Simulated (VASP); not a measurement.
# CoO (Pm-3m) in VASP: a series of runs

CoO is run at these levels: r2SCAN; tasks: single point.

All numbers are computed with VASP 6.6.1; they aren't measurements. Logs are shortened: lines on timing, memory, paths and dates and some standing lists are left out, and cuts for length are marked.

### Step 1. The cell of the first run

Symmetry: Pm-3m, No. 221, cubic system. The conventional cell has a = 2.571 Å, b = 2.571 Å, c = 2.571 Å, α = 90.00°, β = 90.00°, γ = 90.00°. Within 2.9 Å of Co (site symmetry m-3m) lie 8 O at 2.23 Å and 6 Co at 2.57 Å. Within 2.9 Å of O (site symmetry m-3m) lie 8 Co at 2.23 Å and 6 O at 2.57 Å.

### Step 2. Single point, r2SCAN, collinear spin, ferromagnetic start

The input, POSCAR:

```
CoO
1.0
    2.5705263100      0.0000000000      0.0000000000
    0.0000000000      2.5705263100      0.0000000000
    0.0000000000      0.0000000000      2.5705263100
Co O
1 1
Direct
    0.0000000000      0.0000000000      0.0000000000
    0.5000000000      0.5000000000      0.5000000000
```

The input, INCAR.step1:

```
ALGO = Normal
EDIFF = 1E-5
ENCUT = 660
GGA = PE
GGA_COMPAT = F
ISMEAR = 1
ISPIN = 2
LASPH = T
LCHARG = F
LMAXMIX = 4
LREAL = F
LWAVE = T
MAGMOM = 2 0
NBANDS = 18
NELM = 200
PREC = Accurate
SIGMA = 0.1
```

The input, INCAR.step2:

```
ALGO = Normal
EDIFF = 1E-6
ENCUT = 660
GGA_COMPAT = F
ISIF = 2
ISMEAR = 1
ISPIN = 2
ISTART = 1
LASPH = T
LCHARG = F
LMAXMIX = 4
LMIXTAU = T
LORBIT = 11
LREAL = F
LWAVE = F
MAGMOM = 2 0
METAGGA = R2SCAN
NBANDS = 18
NELM = 200
PREC = Accurate
SIGMA = 0.1
```

The input, KPOINTS:

```
k-points
0
Gamma
  9 9 9
```

Potentials or basis: VASP PAW PBE potentials, release 64 (Co, O).

Started as:

```
> cat potpaw_PBE.64/Co/POTCAR potpaw_PBE.64/O/POTCAR > POTCAR
> cp INCAR.step1 INCAR
> mpirun -np 1 vasp_std > vasp.out
> cp INCAR.step2 INCAR
> mpirun -np 1 vasp_std > vasp.out
```

OUTCAR:

```text
EDIFF = 1E-6
   ENCUT = 660
   ISIF = 2
   ISMEAR = 1
   ISPIN = 2
   ISTART = 1
   LASPH = T
   LORBIT = 11
   LREAL = F
   METAGGA = R2SCAN
   NELM = 200
   PREC = Accurate

 ion  position               nearest neighbor table
   1  0.000  0.000  0.000-   2 2.23   2 2.23   2 2.23   2 2.23   2 2.23   2 2.23   2 2.23   2 2.23

   2  0.500  0.500  0.500-   1 2.23   1 2.23   1 2.23   1 2.23   1 2.23   1 2.23   1 2.23   1 2.23

  LATTYP: Found a simple cubic cell.
 ALAT       =     2.5705263100

  Lattice vectors:

 A1 = (   2.5705263100,   0.0000000000,   0.0000000000)
 A2 = (   0.0000000000,   2.5705263100,   0.0000000000)
 A3 = (   0.0000000000,   0.0000000000,   2.5705263100)

Analysis of symmetry for initial positions (statically):
=====================================================================
 Subroutine PRICEL returns:
 Original cell was already a primitive cell.

 Routine SETGRP: Setting up the symmetry group for a
 simple cubic supercell.

 Subroutine GETGRP returns: Found 48 space group operations
 (whereof 48 operations were pure point group operations)
 out of a pool of 48 trial point group operations.

The static configuration has the point symmetry O_h .

Analysis of symmetry for dynamics (positions and initial velocities):
=====================================================================
 Subroutine PRICEL returns:
 Original cell was already a primitive cell.

 Routine SETGRP: Setting up the symmetry group for a
 simple cubic supercell.

 Subroutine GETGRP returns: Found 48 space group operations
 (whereof 48 operations were pure point group operations)
 out of a pool of 48 trial point group operations.

The dynamic configuration has the point symmetry O_h .

Analysis of structural, dynamic, and magnetic symmetry:
=====================================================================
 Subroutine PRICEL returns:
 Original cell was already a primitive cell.

 Routine SETGRP: Setting up the symmetry group for a
 simple cubic supercell.

 Subroutine GETGRP returns: Found 48 space group operations
 (whereof 48 operations were pure point group operations)
 out of a pool of 48 trial point group operations.

The overall configuration has the point symmetry O_h .

 Subroutine INISYM returns: Found 48 space group operations
 (whereof 48 operations are pure point group operations),
 and found     1 'primitive' translations

----------------------------------------------------------------------------------------

                                     Primitive cell

  volume of cell :      16.9850

  direct lattice vectors                    reciprocal lattice vectors
     2.570526310  0.000000000  0.000000000     0.389025390  0.000000000  0.000000000
     0.000000000  2.570526310  0.000000000     0.000000000  0.389025390  0.000000000
     0.000000000  0.000000000  2.570526310     0.000000000  0.000000000  0.389025390

  length of vectors
     2.570526310  2.570526310  2.570526310     0.389025390  0.389025390  0.389025390

  position of ions in fractional coordinates (direct lattice)
     0.000000000  0.000000000  0.000000000
     0.500000000  0.500000000  0.500000000

  ion indices of the primitive-cell ions
   primitive index   ion index
                 1           1
                 2           2

----------------------------------------------------------------------------------------

 KPOINTS: k-points

Automatic generation of k-mesh.
 Grid dimensions read from file:
 generate k-points for:    9    9    9

 Generating k-lattice:

  Cartesian coordinates                     Fractional coordinates (reciprocal lattice)
     0.043225043  0.000000000  0.000000000     0.111111111  0.000000000  0.000000000
     0.000000000  0.043225043  0.000000000     0.000000000  0.111111111  0.000000000
     0.000000000  0.000000000  0.043225043     0.000000000  0.000000000  0.111111111

  Length of vectors
     0.043225043  0.043225043  0.043225043

  Shift w.r.t. Gamma in fractional coordinates (k-lattice)
     0.000000000  0.000000000  0.000000000

 Subroutine IBZKPT returns following result:
 ===========================================

 Found     35 irreducible k-points:

 Following reciprocal coordinates:
            Coordinates               Weight
  0.000000  0.000000  0.000000      1.000000
  0.111111  0.000000  0.000000      6.000000
  0.222222  0.000000  0.000000      6.000000
  0.333333  0.000000  0.000000      6.000000
  0.444444  0.000000  0.000000      6.000000
  0.111111  0.111111  0.000000     12.000000
[... 16 lines left out ...]
  0.333333  0.333333  0.111111     24.000000
  0.444444  0.333333  0.111111     48.000000
 [... further k-points ...]
   k-points           NKPTS =     35   k-points in BZ     NKDIM =     35   number of bands    NBANDS=     18
   number of dos      NEDOS =    301   number of ions     NIONS =      2
   total plane-waves  NPLWV =  13824
   dimension x,y,z NGX =    24 NGY =   24 NGZ =   24
   dimension x,y,z NGXF=    48 NGYF=   48 NGZF=   48
   ions per type =               1   1
   NGX,Y,Z   is equivalent  to a cutoff of  15.52, 15.52, 15.52 a.u.
   NGXF,Y,Z  is equivalent  to a cutoff of  31.04, 31.04, 31.04 a.u.
 SYSTEM =  unknown system
   PREC   = accura    normal or accurate (medium, high low for compatibility)
   ISTART =      1    job   : 0-new  1-cont  2-samecut
   ICHARG =      0    charge: 1-file 2-atom 10-const
   ISPIN  =      2    spin polarized calculation?
   LNONCOLLINEAR =      F non collinear calculations
   LSORBIT =      F    spin-orbit coupling
   LASPH  =      T    aspherical Exc in radial PAW
   ENCUT  =  660.0 eV  48.51 Ry    6.96 a.u.   5.38  5.38  5.38*2*pi/ulx,y,z
   NELM   =    200;   NELMIN=  2; NELMDL=  0     # of ELM steps
   EDIFF  = 0.1E-05   stopping-criterion for ELM
   LREAL  =      F    real-space projection
   EDIFFG = 0.1E-04   stopping-criterion for IOM
   NSW    =      0    number of steps for IOM
   IBRION =     -1    ionic relax: 0-MD 1-quasi-New 2-CG
   NFREE  =      0    steps in history (QN), initial steepest desc. (CG)
   ISIF   =      2    stress and relaxation
   ISYM   =      2    0-nonsym 1-usesym 2-fastsym
   POTIM  = 0.5000    time-step for ionic-motion
   TEBEG  =    0.0;   TEEND  =   0.0 temperature during run
   PSTRESS=    0.0 pullay stress
   NELECT =      15.0000    total number of electrons
   NUPDOWN=      -1.0000    fix difference up-down
   EMIN   =  10.00;   EMAX   =-10.00  energy-range for DOS
   EFERMI =   0.00;   METHOD = LEGACY
   ISMEAR =     1;   SIGMA  =   0.10  broadening in eV -4-tet -1-fermi 0-gaus
   EFERMI_NEDOS =   21; number of points for ismear=-14 and -15
   IALGO  =     38    algorithm
   IMIX   =      4    mixing-type and parameters
     AMIX     =   0.40;   BMIX     =  1.00
     AMIX_MAG =   1.60;   BMIX_MAG =  1.00
  volume/ion in A,a.u.               =       8.49        57.31
  Fermi-wavevector in a.u.,A,eV,Ry     =   1.570664  2.968124 33.565360  2.466984
  Thomas-Fermi vector in A             =   2.672363
   LORBIT       =     11    0 simple, 1 ext, 2 COOP (PROOUT), +10 PAW based schemes
   METAGGA = R2SCAN    functional components
   LHFCALC =     F    Hartree Fock is set to
   AEXX    =    0.0000 exact exchange contribution
   IVDW    =     0    specifies the selected vdW correction
   LEPSILON=     F    determine dielectric tensor
   LRPA    =     F    only Hartree local field effects (RPA)
 spin polarized calculation
 Methfessel and Paxton  Order N= 1 SIGMA  =   0.10
  energy-cutoff  :      660.00
  volume of cell :       16.99
 maximum number of plane-waves:       667
 NGX is ok and might be reduce to    24

 number of electron      14.9999999 magnetization       3.0000000

 Free energy of the ion-electron system (eV)
  ---------------------------------------------------
  ext. energy  EPLUGINS =         0.00000000
  ---------------------------------------------------
  free energy    TOTEN  =       -20.48282421 eV

  energy without entropy =      -20.48348724  energy(sigma->0) =      -20.48304522

 E-fermi :   9.3401     XC(G=0): -14.0449

 val. band max:        9.2962444724   @ k =   0.4444   0.4444   0.0000
 cond. band min:      10.0732180644   @ k =   0.4444   0.4444   0.0000
 fundamental gap:      0.7769735920
 Fermi energy:         9.3400505352

 spin component 1

 k-point     1 :       0.0000    0.0000    0.0000
  band No.  band energies     occupation
      1     -12.3871      1.00000
      2       4.7035      1.00000
      3       4.7035      1.00000
      4       5.7938      1.00000
      5       5.7938      1.00000
      6       5.7938      1.00000
[... 10 lines left out ...]
     17      42.8148      0.00000
     18      42.8148      0.00000
[... 463 lines left out ...]
 k-point    24 :       0.4444    0.3333    0.1111
  band No.  band energies     occupation
      1     -10.4473      1.00000
      2       1.8462      1.00000
      3       2.7554      1.00000
      4       4.9380      1.00000
      5       5.3182      1.00000
      6       5.5247      1.00000
[... 10 lines left out ...]
     17      39.5712      0.00000
     18      40.5003      0.00000

 [... further k-points ...]

 spin component 2

 k-point     1 :       0.0000    0.0000    0.0000
  band No.  band energies     occupation
      1     -11.7581      1.00000
      2       5.9878      1.00000
      3       5.9959      1.00000
      4       7.2606      1.00000
      5       7.2606      1.00000
      6       7.2607      1.00000
[... 10 lines left out ...]
     17      43.6080      0.00000
     18      43.6080      0.00000
[... 463 lines left out ...]
 k-point    24 :       0.4444    0.3333    0.1111
  band No.  band energies     occupation
      1      -9.6400      1.00000
      2       2.5627      1.00000
      3       3.9194      1.00000
      4       6.8944      1.00000
      5       7.0202      1.00000
      6       9.0781      1.00067
[... 10 lines left out ...]
     17      40.9433      0.00000
     18      41.2116      0.00000

 [... further k-points ...]

------------------------ aborting loop because EDIFF is reached ----------------------------------------

  FORCE on cell =-STRESS in cart. coord.  units (eV):
  Direction    XX          YY          ZZ          XY          YZ          ZX
  --------------------------------------------------------------------------------------
  -------------------------------------------------------------------------------------
  Total        1.2141695      1.2141695      1.2141695      0.0000000     -0.0000000      0.0000000
  in kB      114.5311860    114.5311860    114.5311860      0.0000000     -0.0000000      0.0000000
  external PRESSURE =     114.5311860 kB  Pullay stress =       0.0000000 kB

 VOLUME and BASIS-vectors are now :
 -----------------------------------------------------------------------------
  energy-cutoff  :      660.00
  volume of cell :       16.99
      direct lattice vectors                 reciprocal lattice vectors
     2.570526310  0.000000000  0.000000000     0.389025390  0.000000000  0.000000000
     0.000000000  2.570526310  0.000000000     0.000000000  0.389025390  0.000000000
     0.000000000  0.000000000  2.570526310     0.000000000  0.000000000  0.389025390

 POSITION                                       TOTAL-FORCE (eV/Angst)
 -----------------------------------------------------------------------------------
      0.00000      0.00000      0.00000         0.000000      0.000000      0.000000
      1.28526      1.28526      1.28526         0.000000      0.000000      0.000000
 -----------------------------------------------------------------------------------
    total drift:                                0.000000      0.000000     -0.000000

  FREE ENERGIE OF THE ION-ELECTRON SYSTEM (eV)
  ---------------------------------------------------
  free  energy   TOTEN  =       -20.4828242144 eV

  energy  without entropy=      -20.4834872403  energy(sigma->0) =      -20.48304522

 total charge

# of ion       s       p       d       tot
------------------------------------------
    1        0.306   0.387   7.137   7.830
    2        1.568   3.463   0.000   5.032
--------------------------------------------------
tot          1.874   3.851   7.137  12.862

 magnetization (x)

# of ion       s       p       d       tot
------------------------------------------
    1        0.013   0.015   2.595   2.623
    2        0.028   0.325   0.000   0.353
--------------------------------------------------
tot          0.041   0.340   2.595   2.976
```

Run time: 1.7 min. Hardware: 1 thread of Intel Xeon 8481C, shared host; peak memory 0.17 GiB.

What came out:

```
Free energy                                           : -20.4828 eV
Pressure                                              : 11.5 GPa
Band gap on the k mesh                                : 0.78 eV
Net moment                                            : 3.00 μB per cell
Site moments                                          : Co +2.62; O +0.35 μB
Valence electrons inside the program's atomic spheres : Co 7.83; O 5.03
```

Caveat: the cell stands under pressure; the PAW data sets were made with another functional, which shifts forces and pressure a little; an odd mesh through Γ misses points on the zone boundary, where band edges can lie; a cell with one magnetic atom can't hold antiferromagnetic order, which such compounds often take.

### Step 3. Single point, r2SCAN, collinear spin, ferromagnetic start

POSCAR is that of step 2.

The input, INCAR.step1:

```
SYSTEM = CoO
  PREC = Accurate
  ENCUT = 660
  ISMEAR = 1
  SIGMA = 0.1
  LREAL = .False.
  LASPH = .True.
  NELM = 200
  ISPIN = 2
  MAGMOM = 2 0
  LMAXMIX = 4
  NBANDS = 18
  GGA = PE
  ALGO = Normal
  EDIFF = 1E-5
  LWAVE = .True.
  LCHARG = .False.
  GGA_COMPAT = .False.
```

The input, INCAR.step2:

```
SYSTEM = CoO
  PREC = Accurate
  ENCUT = 660
  EDIFF = 1E-6
  ISMEAR = 1
  SIGMA = 0.1
  LREAL = .False.
  LASPH = .True.
  NELM = 200
  ALGO = Normal
  ISIF = 2
  LWAVE = .False.
  LCHARG = .False.
  ISPIN = 2
  MAGMOM = 2 0
  LORBIT = 11
  LMAXMIX = 4
  METAGGA = R2SCAN
  LMIXTAU = .True.
  NBANDS = 18
  ISTART = 1
  GGA_COMPAT = .False.
```

The input, KPOINTS:

```
Automatic mesh
0
Gamma
  9 9 9
  0 0 0
```

Potentials or basis: VASP PAW PBE potentials, release 64 (Co, O).

Started as:

```
> cat potpaw_PBE.64/Co/POTCAR potpaw_PBE.64/O/POTCAR > POTCAR
> cp INCAR.step1 INCAR
> mpirun -np 1 vasp_std > vasp.out
> cp INCAR.step2 INCAR
> mpirun -np 1 vasp_std > vasp.out
```

OUTCAR:

```text
SYSTEM = CoO
   PREC = Accurate
   ENCUT = 660
   EDIFF = 1E-6
   ISMEAR = 1
   LREAL = .False.
   LASPH = .True.
   NELM = 200
   ISIF = 2
   ISPIN = 2
   LORBIT = 11
   METAGGA = R2SCAN
   ISTART = 1

 ion  position               nearest neighbor table
   1  0.000  0.000  0.000-   2 2.23   2 2.23   2 2.23   2 2.23   2 2.23   2 2.23   2 2.23   2 2.23

   2  0.500  0.500  0.500-   1 2.23   1 2.23   1 2.23   1 2.23   1 2.23   1 2.23   1 2.23   1 2.23

  LATTYP: Found a simple cubic cell.
 ALAT       =     2.5705263100

  Lattice vectors:

 A1 = (   2.5705263100,   0.0000000000,   0.0000000000)
 A2 = (   0.0000000000,   2.5705263100,   0.0000000000)
 A3 = (   0.0000000000,   0.0000000000,   2.5705263100)

[... 1223 lines left out ...]
 -----------------------------------------------------------------------------
  energy-cutoff  :      660.00
  volume of cell :       16.99
      direct lattice vectors                 reciprocal lattice vectors
     2.570526310  0.000000000  0.000000000     0.389025390  0.000000000  0.000000000
     0.000000000  2.570526310  0.000000000     0.000000000  0.389025390  0.000000000
     0.000000000  0.000000000  2.570526310     0.000000000  0.000000000  0.389025390

 POSITION                                       TOTAL-FORCE (eV/Angst)
 -----------------------------------------------------------------------------------
      0.00000      0.00000      0.00000         0.000000      0.000000      0.000000
      1.28526      1.28526      1.28526         0.000000      0.000000      0.000000
 -----------------------------------------------------------------------------------
    total drift:                                0.000000      0.000000     -0.000000

  FREE ENERGIE OF THE ION-ELECTRON SYSTEM (eV)
  ---------------------------------------------------
  free  energy   TOTEN  =       -20.4828242144 eV

  energy  without entropy=      -20.4834872403  energy(sigma->0) =      -20.48304522

 total charge

# of ion       s       p       d       tot
------------------------------------------
    1        0.306   0.387   7.137   7.830
    2        1.568   3.463   0.000   5.032
--------------------------------------------------
tot          1.874   3.851   7.137  12.862

 magnetization (x)

# of ion       s       p       d       tot
------------------------------------------
    1        0.013   0.015   2.595   2.623
    2        0.028   0.325   0.000   0.353
--------------------------------------------------
tot          0.041   0.340   2.595   2.976
```

Run time: 1.7 min. Hardware: 1 thread of Intel Xeon 8481C, shared host; peak memory 0.17 GiB.

What came out:

* Free energy: -20.4828 eV
* Pressure: 11.5 GPa
* Band gap on the k mesh: 0.78 eV
* Net moment: 3.00 μB per cell
* Site moments: Co +2.62; O +0.35 μB
* Valence electrons inside the program's atomic spheres: Co 7.83; O 5.03

Caveat: the cell stands under pressure; the PAW data sets were made with another functional, which shifts forces and pressure a little; an odd mesh through Γ misses points on the zone boundary, where band edges can lie; a cell with one magnetic atom can't hold antiferromagnetic order, which such compounds often take.
